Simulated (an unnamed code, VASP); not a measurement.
# Two plane-wave programs on ZrNbGe2

INCAR

```
  PREC = Accurate
  ENCUT = 600
  EDIFF = 1E-7
  ISMEAR = 0
  SIGMA = 0.1
  LREAL = F
  LASPH = T
  NELM = 60
  ALGO = Normal
  ISIF = 3
  LWAVE = F
  LCHARG = F
  GGA = PE
  IBRION = 2
  NSW = 90
  EDIFFG = -0.04
```

KPOINTS

```
regular mesh
0
Gamma
  6 6 4
```

Contents of POSCAR:

```
ZrNbGe2
1.0
    3.7086829800      0.0000000000      0.0000000000
   -1.8543414900      3.2118136800      0.0000000000
    0.0000000000      0.0000000000      6.7592779000
Zr Nb Ge
1 1 2
Direct
    0.0000000000      0.0000000000      0.1253528600
    0.0000000000      0.0000000000      0.5991017600
    0.3333333300      0.6666666700      0.9206256600
    0.6666666700      0.3333333300      0.9206256600
```

Input for the unnamed code:

```yaml
crystal:
  lattice:
    - [3.70868298, 0.0, 0.0]
    - [-1.85434149, 3.21181368, 0.0]
    - [0.0, 0.0, 6.7592779]
  atoms:
    - { symbol: Zr, position: [0.0, 0.0, 0.12535286] }
    - { symbol: Nb, position: [0.0, 0.0, 0.59910176] }
    - { symbol: Ge, position: [0.33333333, 0.66666667, 0.92062566] }
    - { symbol: Ge, position: [0.66666667, 0.33333333, 0.92062566] }
basis:
  ecutwfc: 420
kpoints:
  mp_grid: { grid: [6, 6, 4] }
hamiltonian:
  xc: pbe
scf:
  occupations: { method: gaussian, width: 0.1 }
  lower_state_search: "off"
output:
  forces: true
  stress: true
  eigenvalues: true
relax:
  adjacent_minimum: "off"
  f_tol: 0.04
  max_steps: 70
  cell: { stress_tol: 0.4 }
```

Alike in both runs: task relaxation of cell and atoms; functional PBE; k mesh 6 × 6 × 4; occupations gaussian, width 0.1 eV; no spin polarisation.

|  | VASP | unnamed code |
| --- | --- | --- |
| version | VASP 6.6.1 | unnamed code |
| potentials or method | VASP PAW PBE potentials, release 64 (Zr_sv, Nb_sv, Ge_d), cutoff 600 eV | scalar-relativistic, plane waves, PAW |
| valence electrons in the cell | 53 | 53 |

```csv
,VASP,unnamed code,unnamed code less VASP
"gap on the k mesh at the Fermi level, each at its own relaxed structure (eV)",none,none,-
relaxed volume (Å³/atom),24.03,24.05,+0.019
relaxed cell length with the largest relative difference (Å),4.444,4.447,+0.0033
```

A gap of «none» marks a metal or a gap that the smearing closes.

Noted on VASP's run: the volume moved by over 15 %.

Run times:

|  | unnamed code | VASP |
| --- | --- | --- |
| wall time | 240 s | not given |
| run on | 1 thread | 1 core |
| processor | Intel Xeon at 2.5 GHz (Skylake/Cascade Lake) | Intel Xeon 8259CL |
| launch command | `dft run input.yaml --threads 1 --pin off --max-ram 2560MiB --backend cpu --events-out ev --progress --plain --runs-dir out` | `mpirun -np 1 vasp_std > vasp.out` |

Each time is that of a single run on a shared host, so it is rough. The unnamed code's time covers its whole relaxation, of 17 steps. The unnamed code was a development build. These times show the scale of the cost.
